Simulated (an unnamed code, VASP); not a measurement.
PdPt in VASP and in the unnamed code

The input INCAR:

```
SYSTEM = PdPt
ALGO = Normal
EDIFF = 1E-8
ENCUT = 470
GGA = CA
GGA_COMPAT = .False.
ISIF = 2
ISMEAR = -1
LASPH = .True.
LCHARG = .False.
LEFG = .True.
LREAL = .False.
LWAVE = .False.
NBANDS = 25
NELM = 120
PREC = Accurate
SIGMA = 0.05
```

File KPOINTS:

```
k-points
0
Gamma
  15 15 15
  0 0 0
```

POSCAR

```
PdPt
1.0
    1.1716657329      0.6764615263      3.8145203192
   -1.1716657329      0.6764615263      3.8145203192
    0.0000000000     -1.3529230526      3.8145203192
Pd Pt
1 1
Direct
    0.0000000000      0.0000000000      0.0000000000
    0.5000000000      0.5000000000      0.5000000000
```

Input for the unnamed code:

```yaml
crystal:
  lattice:
    - [1.1716657329, 0.6764615263, 3.8145203192]
    - [-1.1716657329, 0.6764615263, 3.8145203192]
    - [0.0, -1.3529230526, 3.8145203192]
  atoms:
    - { symbol: Pd, position: [0.0, 0.0, 0.0] }
    - { symbol: Pt, position: [0.5, 0.5, 0.5] }
kpoints:
  mp_grid: { grid: [15, 15, 15] }
  band_path:
    path:
      - [0.0, 0.0, 0.0]
      - [0.5, 0.5, 0.5]
      - [0.8123673576, 0.1876326424, 0.5]
      - [0.5, -0.1876326424, 0.1876326424]
      - [0.5, 0.0, 0.0]
      - [0.0, 0.0, 0.0]
      - [0.3438163212, -0.3438163212, 0.0]
      - [0.6561836788, 0.0, 0.3438163212]
      - [0.5, 0.0, 0.5]
    npoints: 6
scf:
  occupations: { method: fermi_dirac, width: 0.05 }
hamiltonian:
  xc: lda
  pseudopotentials: { kind: paw }
output:
  forces: true
  stress: true
  eigenvalues: true
  efg: { contact_densities: true }
  populations: true
```

Change from the starting cell: volume scaled by 0.6, PAW files.

Alike in both runs: task electric field gradients; functional LDA; k mesh 15 × 15 × 15; occupations fermi-dirac, width 0.05 eV; no spin polarisation.

|  | VASP | unnamed code |
| --- | --- | --- |
| version | VASP 6.6.1 | unnamed code |
| potentials or method | VASP PAW LDA potentials, release 64 (Pd_sv_GW, Pt_sv_GW) | PAW with the unnamed code's default frozen-core files, scalar-relativistic |
| plane-wave cutoff (eV) | 470 | 420 |
| valence electrons in the cell | 36 | 36 |

```tsv
	VASP	unnamed code	unnamed code less VASP
size of Vzz on the site where it differs most (V/Å²)	47.6	2.2	-45.43
```

LDA's correlation is that of Perdew and Zunger in VASP and of Perdew and Wang (1992) in the unnamed code.

Spin-orbit coupling is off throughout. Noted on VASP's run: the cell as given lies far from equilibrium.

How long it took:

|  | VASP | unnamed code |
| --- | --- | --- |
| wall time | not given | 9 s |
| run on | 1 core | 1 thread |
| processor | Intel Xeon 6975P-C (Granite Rapids) | Arm Neoverse V2 |
| launch command | `mpirun -np 1 vasp_std > vasp.out` | `dft run input.yaml --threads 1 --pin off --max-ram 2048MiB --backend cpu --events-out ev --progress --plain --runs-dir out` |

Each run was timed once on a shared host, so it is rough. A time includes anything else that the run computed. The unnamed code was a development build. These times show the scale of the cost.
